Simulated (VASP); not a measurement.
Input of a VASP 6.6.1 run:

File INCAR:

```
SYSTEM = Mo
PREC = Accurate
ENCUT = 500
EDIFF = 1E-6
ISMEAR = 0
SIGMA = 0.05
LREAL = .FALSE.
LASPH = .TRUE.
NELM = 120
ALGO = Normal
ISIF = 2
LWAVE = .FALSE.
LCHARG = .FALSE.
NBANDS = 13
GGA_COMPAT = .FALSE.
```

KPOINTS

```
Automatic mesh
0
G
  18 18 18
  0 0 0
```

File POSCAR:

```
Mo
1.0
   -1.5555415197      1.5555415197      1.5555415197
    1.5555415197     -1.5555415197      1.5555415197
    1.5555415197      1.5555415197     -1.5555415197
Mo
1
Direct
    0.0000000000      0.0000000000      0.0000000000
```

Potentials or basis: VASP PAW LDA potentials, release 64 (Mo_sv).

The run is started by

```console
$ cat potpaw_LDA.64/Mo_sv/POTCAR > POTCAR
$ mpirun -np 1 vasp_std > vasp.out
```

(1) Predict the pressure.

(2) Estimate the band gap on the k mesh.

Results:

(1) 1.3 GPa.

(2) zero (bands 7 and 8 overlap by 5.68 eV).

Time and hardware: the LDA single point behind this took 42 s on one MPI rank of Intel Xeon 8259CL. The host was shared with other jobs.
